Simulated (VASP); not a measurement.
# Cr in VASP: relaxation of the atoms with PBE

Aim: the relaxation of the atoms of Cr with PBE.

All numbers are computed with VASP 6.6.1; they aren't measurements. Logs are shortened: lines on timing, memory, paths and dates and some standing lists are left out, and cuts for length are marked.

## Step 1: The cell of the first run

The cell holds a slab with vacuum, 3 atoms: a = 2.849 Å, b = 2.849 Å, c = 15.849 Å, α = 90.00°, β = 90.00°, γ = 90.00°.

## Step 2: Relaxation of the atoms, PBE, collinear spin, ferromagnetic start

File INCAR:

```
SYSTEM = Cr
PREC = Accurate
ENCUT = 520
EDIFF = 1E-6
ISMEAR = -1
SIGMA = 0.1
LREAL = .FALSE.
LASPH = .TRUE.
NELM = 150
ALGO = Normal
ISIF = 2
LWAVE = .FALSE.
LCHARG = .FALSE.
ISPIN = 2
MAGMOM = 2 2 2
LORBIT = 11
LMAXMIX = 4
LDIPOL = .TRUE.
IDIPOL = 3
DIPOL = 0.5 0.5 0.500
GGA = PE
IBRION = 2
NSW = 60
EDIFFG = -0.01
KPAR = 4
```

File KPOINTS:

```
Automatic mesh
0
G
  14 14 1
  0 0 0
```

File POSCAR:

```
Cr
1.0
    2.8486260734      0.0000000000      0.0000000000
    0.0000000000      2.8486260734      0.0000000000
    0.0000000000      0.0000000000     15.8486000000
Cr
3
Direct
    0.0000000000      0.0000000000      0.4101300407
    0.5000000000      0.5000000000      0.5000000000
    0.0000000000      0.0000000000      0.5898699593
```

Potentials or basis: VASP PAW PBE potentials, release 64 (Cr_pv).

Run with:

```console
$ cat potpaw_PBE.64/Cr_pv/POTCAR > POTCAR
$ mpirun -np 4 vasp_std > vasp.out
```

OUTCAR:

```text
SYSTEM = Cr
   PREC = Accurate
   ENCUT = 520
   EDIFF = 1E-6
   ISMEAR = -1
   LREAL = .FALSE.
   LASPH = .TRUE.
   NELM = 150
   ISIF = 2
   ISPIN = 2
   LORBIT = 11
   GGA = PE
   IBRION = 2
   NSW = 60
   EDIFFG = -0.01

 ion  position               nearest neighbor table
   1  0.000  0.000  0.410-   2 2.47   2 2.47   2 2.47   2 2.47   3 2.85
   2  0.500  0.500  0.500-   1 2.47   3 2.47   1 2.47   3 2.47   1 2.47   3 2.47   1 2.47   3 2.47

   3  0.000  0.000  0.590-   2 2.47   2 2.47   2 2.47   2 2.47   1 2.85

  LATTYP: Found a simple tetragonal cell.
 ALAT       =     2.8486260734
 C/A-ratio  =     5.5635943755

  Lattice vectors:

 A1 = (   2.8486260734,   0.0000000000,   0.0000000000)
 A2 = (   0.0000000000,   2.8486260734,   0.0000000000)
 A3 = (   0.0000000000,   0.0000000000,  15.8486000000)

Analysis of symmetry for initial positions (statically):
=====================================================================
 Subroutine PRICEL returns:
 Original cell was already a primitive cell.

 Routine SETGRP: Setting up the symmetry group for a
 simple tetragonal supercell.

 Subroutine GETGRP returns: Found 16 space group operations
 (whereof 16 operations were pure point group operations)
 out of a pool of 16 trial point group operations.

The static configuration has the point symmetry D_4h.

Analysis of symmetry for dynamics (positions and initial velocities):
=====================================================================
 Subroutine PRICEL returns:
 Original cell was already a primitive cell.

 Routine SETGRP: Setting up the symmetry group for a
 simple tetragonal supercell.

 Subroutine GETGRP returns: Found 16 space group operations
 (whereof 16 operations were pure point group operations)
 out of a pool of 16 trial point group operations.

The dynamic configuration has the point symmetry D_4h.

Analysis of structural, dynamic, and magnetic symmetry:
=====================================================================
 Subroutine PRICEL returns:
 Original cell was already a primitive cell.

 Routine SETGRP: Setting up the symmetry group for a
 simple tetragonal supercell.

 Subroutine GETGRP returns: Found 16 space group operations
 (whereof 16 operations were pure point group operations)
 out of a pool of 16 trial point group operations.

The overall configuration has the point symmetry D_4h.

 Subroutine INISYM returns: Found 16 space group operations
 (whereof 16 operations are pure point group operations),
 and found     1 'primitive' translations

----------------------------------------------------------------------------------------

                                     Primitive cell

  volume of cell :     128.6062

  direct lattice vectors                    reciprocal lattice vectors
     2.848626073  0.000000000  0.000000000     0.351046425  0.000000000  0.000000000
     0.000000000  2.848626073  0.000000000     0.000000000  0.351046425  0.000000000
     0.000000000  0.000000000 15.848600000     0.000000000  0.000000000  0.063097056

  length of vectors
     2.848626073  2.848626073 15.848600000     0.351046425  0.351046425  0.063097056

  position of ions in fractional coordinates (direct lattice)
     0.000000000  0.000000000  0.410130041
     0.500000000  0.500000000  0.500000000
     0.000000000  0.000000000  0.589869959

  ion indices of the primitive-cell ions
   primitive index   ion index
                 1           1
                 2           2
                 3           3

----------------------------------------------------------------------------------------

 KPOINTS: Automatic mesh

Automatic generation of k-mesh.
 Grid dimensions read from file:
 generate k-points for:   14   14    1

 Generating k-lattice:

  Cartesian coordinates                     Fractional coordinates (reciprocal lattice)
     0.025074745  0.000000000  0.000000000     0.071428571  0.000000000  0.000000000
     0.000000000  0.025074745  0.000000000     0.000000000  0.071428571  0.000000000
     0.000000000  0.000000000  0.063097056     0.000000000  0.000000000  1.000000000

  Length of vectors
     0.025074745  0.025074745  0.063097056

  Shift w.r.t. Gamma in fractional coordinates (k-lattice)
     0.000000000  0.000000000  0.000000000

 Subroutine IBZKPT returns following result:
 ===========================================

 Found     36 irreducible k-points:

 Following reciprocal coordinates:
            Coordinates               Weight
  0.000000  0.000000  0.000000      1.000000
  0.071429  0.000000  0.000000      4.000000
  0.142857  0.000000  0.000000      4.000000
  0.214286  0.000000  0.000000      4.000000
  0.285714  0.000000  0.000000      4.000000
  0.357143  0.000000  0.000000      4.000000
[... 16 lines left out ...]
  0.285714  0.214286  0.000000      8.000000
  0.357143  0.214286  0.000000      8.000000
 [... further k-points ...]
   k-points           NKPTS =     36   k-points in BZ     NKDIM =     36   number of bands    NBANDS=     25
   number of dos      NEDOS =    301   number of ions     NIONS =      3
   total plane-waves  NPLWV =  69120
   dimension x,y,z NGX =    24 NGY =   24 NGZ =  120
   dimension x,y,z NGXF=    48 NGYF=   48 NGZF=  240
   ions per type =               3
   NGX,Y,Z   is equivalent  to a cutoff of  14.01, 14.01, 12.59 a.u.
   NGXF,Y,Z  is equivalent  to a cutoff of  28.01, 28.01, 25.18 a.u.
 SYSTEM =  Cr
   PREC   = accura    normal or accurate (medium, high low for compatibility)
   ISTART =      0    job   : 0-new  1-cont  2-samecut
   ICHARG =      2    charge: 1-file 2-atom 10-const
   ISPIN  =      2    spin polarized calculation?
   LNONCOLLINEAR =      F non collinear calculations
   LSORBIT =      F    spin-orbit coupling
   LASPH  =      T    aspherical Exc in radial PAW
   ENCUT  =  520.0 eV  38.22 Ry    6.18 a.u.   5.30  5.30 29.47*2*pi/ulx,y,z
   NELM   =    150;   NELMIN=  2; NELMDL= -5     # of ELM steps
   EDIFF  = 0.1E-05   stopping-criterion for ELM
   LREAL  =      F    real-space projection
   EDIFFG = -.1E-01   stopping-criterion for IOM
   NSW    =     60    number of steps for IOM
   IBRION =      2    ionic relax: 0-MD 1-quasi-New 2-CG
   NFREE  =      1    steps in history (QN), initial steepest desc. (CG)
   ISIF   =      2    stress and relaxation
   ISYM   =      2    0-nonsym 1-usesym 2-fastsym
   POTIM  = 0.5000    time-step for ionic-motion
   TEBEG  =    0.0;   TEEND  =   0.0 temperature during run
   PSTRESS=    0.0 pullay stress
   NELECT =      36.0000    total number of electrons
   NUPDOWN=      -1.0000    fix difference up-down
   EMIN   =  10.00;   EMAX   =-10.00  energy-range for DOS
   EFERMI =   0.00;   METHOD = LEGACY
   ISMEAR =    -1;   SIGMA  =   0.10  broadening in eV -4-tet -1-fermi 0-gaus
   EFERMI_NEDOS =   21; number of points for ismear=-14 and -15
   IALGO  =     38    algorithm
   IMIX   =      4    mixing-type and parameters
     AMIX     =   0.40;   BMIX     =  1.00
     AMIX_MAG =   1.60;   BMIX_MAG =  1.00
  volume/ion in A,a.u.               =      42.87       289.29
  Fermi-wavevector in a.u.,A,eV,Ry     =   1.070915  2.023736 15.603968  1.146859
  Thomas-Fermi vector in A             =   2.206640
   LORBIT       =     11    0 simple, 1 ext, 2 COOP (PROOUT), +10 PAW based schemes
   GGA     = PE    functional components
   LHFCALC =     F    Hartree Fock is set to
   AEXX    =    0.0000 exact exchange contribution
   IVDW    =     0    specifies the selected vdW correction
   LEPSILON=     F    determine dielectric tensor
   LRPA    =     F    only Hartree local field effects (RPA)
 conjugate gradient relaxation of ions
 spin polarized calculation
  energy-cutoff  :      520.00
  volume of cell :      128.61
 maximum number of plane-waves:      3491
 NGX is ok and might be reduce to    24

--------------------------------------- Ionic step        1  -------------------------------------------

 number of electron      35.9999982 magnetization       4.4473461

 Free energy of the ion-electron system (eV)
  ---------------------------------------------------
  ext. energy  EPLUGINS =         0.00000000
  ---------------------------------------------------
  free energy    TOTEN  =       -25.42536755 eV

  energy without entropy =      -25.31813845  energy(sigma->0) =      -25.37175300

------------------------ aborting loop because EDIFF is reached ----------------------------------------

  FORCE on cell =-STRESS in cart. coord.  units (eV):
  Direction    XX          YY          ZZ          XY          YZ          ZX
  --------------------------------------------------------------------------------------
  -------------------------------------------------------------------------------------
  Total        0.6968643      0.6968643      0.9075899      0.0000000      0.0000000      0.0000000
  in kB        8.6815449      8.6815449     11.3067671      0.0000000      0.0000000      0.0000000
  external PRESSURE =       9.5566189 kB  Pullay stress =       0.0000000 kB
[... 55 lines left out ...]
  FREE ENERGIE OF THE ION-ELECTRON SYSTEM (eV)
  ---------------------------------------------------
  free  energy   TOTEN  =       -25.4336903101 eV

  energy  without entropy=      -25.3282707028  energy(sigma->0) =      -25.38098051

 dipolmoment           0.000000      0.000000      0.000000 electrons x Angstroem

--------------------------------------- Ionic step        3  -------------------------------------------

 number of electron      35.9999985 magnetization       4.4799314

------------------------ aborting loop because EDIFF is reached ----------------------------------------
[... 32 lines left out ...]
--------------------------------------- Ionic step        4  -------------------------------------------

 number of electron      35.9999987 magnetization       4.4785400

 dipolmoment           0.000000      0.000000     -0.000000 electrons x Angstroem

 Free energy of the ion-electron system (eV)
  ---------------------------------------------------
  ext. energy  EPLUGINS =         0.00000000
  ---------------------------------------------------
  free energy    TOTEN  =       -25.44021310 eV

  energy without entropy =      -25.33798107  energy(sigma->0) =      -25.38909709

 E-fermi :   0.3812     XC(G=0):  -5.1420

 val. band max:        0.3770719506   @ k =   0.5000   0.5000   0.0000
 cond. band min:       0.3931512346   @ k =   0.0000   0.0000   0.0000
 fundamental gap:      0.0160792839
 Fermi energy:         0.3812002567

 spin component 1

 k-point     1 :       0.0000    0.0000    0.0000
  band No.  band energies     occupation
      1     -43.5731      1.00000
      2     -43.5335      1.00000
      3     -43.3501      1.00000
      4     -43.3501      1.00000
      5     -43.3283      1.00000
      6     -43.3283      1.00000
[... 661 lines left out ...]
     24       2.1498      0.00000
     25       2.5522      0.00000

 [... further k-points ...]

 spin component 2

 k-point     1 :       0.0000    0.0000    0.0000
  band No.  band energies     occupation
      1     -43.2578      1.00000
      2     -43.2352      1.00000
      3     -43.2352      1.00000
      4     -40.5314      1.00000
      5     -40.4694      1.00000
      6     -40.4694      1.00000
[... 664 lines left out ...]
 [... further k-points ...]

------------------------ aborting loop because EDIFF is reached ----------------------------------------

 vacuum level on the upper side and lower side of the slab       (xc-potential included)        -0.159        -0.159

  FORCE on cell =-STRESS in cart. coord.  units (eV):
  Direction    XX          YY          ZZ          XY          YZ          ZX
  --------------------------------------------------------------------------------------
  -------------------------------------------------------------------------------------
  Total        0.3049794      0.3049794     -0.0267867      0.0000000      0.0000000     -0.0000000
  in kB        3.7994373      3.7994373     -0.3337085      0.0000000      0.0000000     -0.0000000
  external PRESSURE =       2.4217220 kB  Pullay stress =       0.0000000 kB
[... 18 lines left out ...]
  FREE ENERGIE OF THE ION-ELECTRON SYSTEM (eV)
  ---------------------------------------------------
  free  energy   TOTEN  =       -25.4402131041 eV

  energy  without entropy=      -25.3379810749  energy(sigma->0) =      -25.38909709

 reached required accuracy - stopping structural energy minimisation

 vacuum level on the upper side and lower side of the slab         3.945         3.945

 total charge

# of ion       s       p       d       tot
------------------------------------------
    1        0.384   6.203   4.150  10.737
    2        0.428   6.360   4.213  11.000
    3        0.384   6.203   4.150  10.737
--------------------------------------------------
tot          1.197  18.765  12.513  32.475

 magnetization (x)

# of ion       s       p       d       tot
------------------------------------------
    1        0.044   0.026   2.865   2.935
    2       -0.031  -0.035  -1.925  -1.990
    3        0.044   0.026   2.865   2.935
--------------------------------------------------
tot          0.057   0.016   3.806   3.879
```

Run time: 5.7 min. Hardware: 4 MPI ranks of Intel Xeon Platinum 8488C (Sapphire Rapids), shared host; peak memory 0.39 GiB.

Results:

- Free energy: -25.4402 eV
- Energy gained by relaxing: 4.9 meV/atom
- Ionic steps: 4
- Net moment: 4.48 μB per cell
- Site moments: Cr +2.94, -1.99 (each value once) μB
- Valence electrons inside the program's atomic spheres: Cr 10.74, 11.00 (each value once)

The path:
| step | energy change (eV) | largest force (eV/Å) | pressure (GPa) |
| --- | --- | --- | --- |
| 1 | 0.0000 | 0.3239 | 0.96 |
| 2 | -0.0083 | 0.2108 | 0.71 |
| 3 | -0.0148 | 0.0234 | 0.19 |
| 4 | -0.0148 | 0.0013 | 0.24 |

Final structure:
```
Cr
1.0
     2.84863    0.00000    0.00000
     0.00000    2.84863    0.00000
     0.00000    0.00000   15.84860
Cr
3
Cartesian
  0.0000 0.0000 6.4524
  1.4243 1.4243 7.9243
  0.0000 0.0000 9.3962
```
